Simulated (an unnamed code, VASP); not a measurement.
# One calculation of Ca3AgBi, two programs

POSCAR

```
Ca3AgBi
1.0
    5.0708650000      0.0000000000      0.0000000000
    0.0000000000      5.0708650000      0.0000000000
    0.0000000000      0.0000000000      5.0708650000
Ag Bi Ca
1 1 3
Direct
    0.5000000000      0.5000000000      0.5000000000
    0.0000000000      0.0000000000      0.0000000000
    0.0000000000      0.5000000000      0.5000000000
    0.5000000000      0.0000000000      0.5000000000
    0.5000000000      0.5000000000      0.0000000000
```

File INCAR.step1:

```
PREC = Accurate
ENCUT = 550
ISMEAR = -1
SIGMA = 0.0103
LREAL = False
LASPH = True
NELM = 120
NBANDS = 36
GGA = PE
ALGO = Normal
EDIFF = 1E-5
LWAVE = True
LCHARG = False
GGA_COMPAT = False
```

INCAR.step2

```
PREC = Accurate
ENCUT = 550
EDIFF = 1E-6
ISMEAR = -1
SIGMA = 0.0103
LREAL = False
LASPH = True
NELM = 120
ALGO = Normal
ISIF = 2
LWAVE = False
LCHARG = False
METAGGA = R2SCAN
LMIXTAU = True
NBANDS = 36
ISTART = 1
GGA_COMPAT = False
```

The input KPOINTS:

```
Automatic mesh
0
Gamma
  5 5 5
```

Input for the unnamed code:

```yaml
crystal:
  lattice:
    - [5.070865, 0.0, 0.0]
    - [0.0, 5.070865, 0.0]
    - [0.0, 0.0, 5.070865]
  atoms:
    - { symbol: Ag, position: [0.5, 0.5, 0.5] }
    - { symbol: Bi, position: [0.0, 0.0, 0.0] }
    - { symbol: Ca, position: [0.0, 0.5, 0.5] }
    - { symbol: Ca, position: [0.5, 0.0, 0.5] }
    - { symbol: Ca, position: [0.5, 0.5, 0.0] }
  symmetry: { tolerance: 0.0003 }
kpoints:
  mp_grid: { grid: [5, 5, 5], shift: [0, 0, 0] }
  band_path:
    path:
      - [0.0, 0.0, 0.0]
      - [0.0, 0.5, 0.0]
      - [0.5, 0.5, 0.0]
      - [0.0, 0.0, 0.0]
      - [0.5, 0.5, 0.5]
      - [0.0, 0.5, 0.0]
      - [0.5, 0.5, 0.5]
      - [0.5, 0.5, 0.0]
    npoints: 8
magnetization:
  spin_polarized: false
scf:
  occupations: { method: fermi_dirac, width: 0.0103 }
  lower_state_search: "off"
  max_iter: 200
hamiltonian:
  pseudopotentials: { kind: paw }
  xc: r2scan
basis:
  ecutwfc: 500
  fft_grid_basis: typed
output:
  forces: true
  stress: true
  eigenvalues: true
  bader: true
  populations: true
  elf: true
  write_potential: true
  volumetric_format: npy
  dos:
    e_range: [-12, 8]
    de: 0.05
    projected: { site_lists: { Ag: [Ag], Bi: [Bi], Ca: [Ca] } }
checkpoint:
  read: saved_state
```

Alike in both runs: task single point; functional r2SCAN; k mesh 5 × 5 × 5; occupations fermi-dirac, width 0.0103 eV; no spin polarisation.

|  | VASP | unnamed code |
| --- | --- | --- |
| version | VASP 6.6.1 | unnamed code |
| potentials or method | VASP PAW PBE potentials, release 64 (Ag, Bi_d, Ca_sv) | PAW plane waves |
| plane-wave cutoff (eV) | 550 | 500 |
| valence electrons in the cell | 56 | 64 |

```tsv
	VASP	unnamed code	unnamed code less VASP
pressure (GPa)	15.6	15.3	-0.35
```

VASP's potentials were made for PBE, not for r2SCAN. VASP's potentials hold 56 valence electrons a cell and the unnamed code's 64, so a difference there can come from the potentials and not from the codes.

Spin-orbit coupling is off throughout.
